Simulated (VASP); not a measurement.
# Mn (Fd-3m) in VASP: a series of runs, part 2 of 2

VASP 6.6.1. The steps go on from the part before.

## 3. Single point, PBEsol, collinear spin, ferromagnetic start

This run uses another cell than the first one, of 14.55 Å³/atom.

INCAR

```
SYSTEM = Mn
ALGO = Normal
EDIFF = 1E-6
ENCUT = 520
GGA = PS
ISIF = 2
ISMEAR = -1
ISPIN = 2
LASPH = .True.
LCHARG = .False.
LMAXMIX = 4
LORBIT = 11
LREAL = .False.
LWAVE = .False.
MAGMOM = 3 3
NBANDS = 24
NELM = 150
PREC = Accurate
SIGMA = 0.05
```

KPOINTS

```
k-points
0
Gamma
  18 18 18
  0 0 0
```

POSCAR

```
Mn
1.0
    0.0000000000      2.4414955829      2.4414955829
    2.4414955829      0.0000000000      2.4414955829
    2.4414955829      2.4414955829      0.0000000000
Mn
2
Direct
    0.1250000000      0.1250000000      0.1250000000
    0.8750000000      0.8750000000      0.8750000000
```

Potentials or basis: VASP PAW PBE potentials, release 64 (Mn_pv).

Launch:

```bash
cat potpaw_PBE.64/Mn_pv/POTCAR > POTCAR
mpirun -np 1 vasp_std > vasp.out
```

OUTCAR:

```text
SYSTEM = Mn
   EDIFF = 1E-6
   ENCUT = 520
   GGA = PS
   ISIF = 2
   ISMEAR = -1
   ISPIN = 2
   LASPH = .True.
   LORBIT = 11
   LREAL = .False.
   NELM = 150
   PREC = Accurate

 ion  position               nearest neighbor table
   1  0.125  0.125  0.125-   2 2.11   2 2.11   2 2.11   2 2.11
   2  0.875  0.875  0.875-   1 2.11   1 2.11   1 2.11   1 2.11

  LATTYP: Found a face centered cubic cell.
 ALAT       =     4.8829911658

  Lattice vectors:

 A1 = (   0.0000000000,   2.4414955829,   2.4414955829)
 A2 = (   2.4414955829,   0.0000000000,   2.4414955829)
 A3 = (   2.4414955829,   2.4414955829,   0.0000000000)

Analysis of symmetry for initial positions (statically):
=====================================================================
 Subroutine PRICEL returns:
 Original cell was already a primitive cell.

 Routine SETGRP: Setting up the symmetry group for a
 face centered cubic supercell.

 Subroutine GETGRP returns: Found 48 space group operations
 (whereof 12 operations were pure point group operations)
 out of a pool of 48 trial point group operations.

The static configuration has the point symmetry D_3d.
[... 843 lines left out ...]
      1     -41.4653      1.00000
      2     -41.4653      1.00000
      3     -41.4653      1.00000
      4     -40.6601      1.00000
      5     -40.6601      1.00000
      6     -40.6601      1.00000
[... 637 lines left out ...]
     23      23.2079      0.00000
     24      24.3498      0.00000

 [... further k-points ...]
[... 5 lines left out ...]
  --------------------------------------------------------------------------------------
  -------------------------------------------------------------------------------------
  Total        0.1047051      0.1047051      0.1047051      0.0000000      0.0000000     -0.0000000
  in kB        5.7634217      5.7634217      5.7634217      0.0000000      0.0000000     -0.0000000
  external PRESSURE =       5.7634217 kB  Pullay stress =       0.0000000 kB

 VOLUME and BASIS-vectors are now :
 -----------------------------------------------------------------------------
  energy-cutoff  :      520.00
  volume of cell :       29.11
      direct lattice vectors                 reciprocal lattice vectors
     0.000000000  2.441495583  2.441495583    -0.204792506  0.204792506  0.204792506
     2.441495583  0.000000000  2.441495583     0.204792506 -0.204792506  0.204792506
     2.441495583  2.441495583  0.000000000     0.204792506  0.204792506 -0.204792506

 POSITION                                       TOTAL-FORCE (eV/Angst)
 -----------------------------------------------------------------------------------
      0.61037      0.61037      0.61037         0.000000     -0.000000     -0.000000
      4.27262      4.27262      4.27262        -0.000000      0.000000      0.000000
 -----------------------------------------------------------------------------------
    total drift:                                0.000000      0.000000     -0.000000

  FREE ENERGIE OF THE ION-ELECTRON SYSTEM (eV)
  ---------------------------------------------------
  free  energy   TOTEN  =       -16.4695535100 eV

  energy  without entropy=      -16.4563452669  energy(sigma->0) =      -16.46294939

 total charge

# of ion       s       p       d       tot
------------------------------------------
    1        0.498   6.278   5.351  12.127
    2        0.498   6.278   5.351  12.127
--------------------------------------------------
tot          0.996  12.556  10.701  24.253

 magnetization (x)

# of ion       s       p       d       tot
------------------------------------------
    1        0.000   0.000   0.000   0.000
    2        0.000   0.000   0.000   0.000
--------------------------------------------------
tot          0.000   0.000   0.000   0.000
```

OSZICAR:

```text
N       E                     dE             d eps       ncg     rms          rms(c)
DAV:   1     0.267107532426E+03    0.26711E+03   -0.15187E+04 18760   0.144E+03
DAV:   2    -0.503138684382E+01   -0.27214E+03   -0.25974E+03 19120   0.397E+02
DAV:   3    -0.157290694898E+02   -0.10698E+02   -0.10641E+02 21656   0.919E+01
DAV:   4    -0.158412745453E+02   -0.11221E+00   -0.11220E+00 20968   0.912E+00
DAV:   5    -0.158435324679E+02   -0.22579E-02   -0.22579E-02 21864   0.129E+00    0.203E+01
DAV:   6    -0.162300740236E+02   -0.38654E+00   -0.68892E+00 21264   0.283E+01    0.551E+00
DAV:   7    -0.164579728379E+02   -0.22790E+00   -0.45998E-01 20672   0.701E+00    0.338E+00
DAV:   8    -0.164758360456E+02   -0.17863E-01   -0.39447E-02 20976   0.191E+00    0.126E+00
DAV:   9    -0.164697809129E+02    0.60551E-02   -0.61909E-03 21720   0.650E-01    0.548E-01
DAV:  10    -0.164694308434E+02    0.35007E-03   -0.23047E-03 21232   0.472E-01    0.180E-01
DAV:  11    -0.164695514848E+02   -0.12064E-03   -0.33127E-04 20976   0.202E-01    0.263E-02
DAV:  12    -0.164695542285E+02   -0.27437E-05   -0.10153E-05 21408   0.296E-02    0.116E-02
DAV:  13    -0.164695535100E+02    0.71855E-06   -0.58318E-07 12160   0.819E-03
   1 F= -.16469554E+02 E0= -.16462949E+02  d E =-.132082E-01  mag=    -0.0006
```

stdout:

```text
POSCAR found type information on POSCAR Mn
 POSCAR found :  1 types and       2 ions
 scaLAPACK will be used
 -----------------------------------------------------------------------------
|                                                                             |
|                                                                             |
|     You enforced a specific xc type in the INCAR file but a different       |
|     I HOPE YOU KNOW WHAT YOU ARE DOING!                                     |
|                                                                             |
 -----------------------------------------------------------------------------

 LDA part: xc-table for (Slater+PW92), standard interpolation
 POSCAR, INCAR and KPOINTS ok, starting setup
 FFT: planning ... GRIDC
 FFT: planning ... GRID_SOFT
 FFT: planning ... GRID
 WAVECAR not read
 entering main loop
```

It took 2.9 min on 1 thread of AMD EPYC 9R45 (Zen 5), shared host; peak memory 0.26 GiB.

What came out:

```yaml
Free_energy: -16.4696 eV
Pressure: 0.6 GPa
Band_gap_on_the_k_mesh: zero (filled and empty bands overlap)
Net_moment: 0.00 μB per cell
Valence_electrons_inside_the_program's_atomic_spheres: Mn 12.13
```

Levels at points of the mesh, in eV from the Fermi level:
Spin up:
```
           k point  band 9  band 10  band 11  band 12  band 13  band 14  band 15  band 16  band 17  band 18
(0.00, 0.00, 0.00)   -2.24    -1.75    -1.75    -1.75     0.46     0.46     0.46     2.39     2.39    14.90
(0.50, 0.00, 0.00)   -2.10    -2.10    -1.80    -1.80    -0.43     1.14     1.14     2.09     2.09     3.59
(0.50, 0.50, 0.00)   -1.71    -1.71    -0.56    -0.56     0.06     0.06     2.32     2.32     3.70     3.70
```
Spin down:
```tsv
k point	band 10	band 11	band 12	band 13	band 14	band 15	band 16	band 17
(0.00, 0.00, 0.00)	-1.75	-1.75	-1.75	0.46	0.46	0.46	2.39	2.39
(0.50, 0.00, 0.00)	-2.10	-1.80	-1.80	-0.43	1.14	1.14	2.09	2.09
(0.50, 0.50, 0.00)	-1.71	-0.56	-0.56	0.06	0.06	2.32	2.32	3.70
```

Caveat: the moments typed at the start vanished in this run; the PAW data sets were made with another functional, which shifts forces and pressure a little.
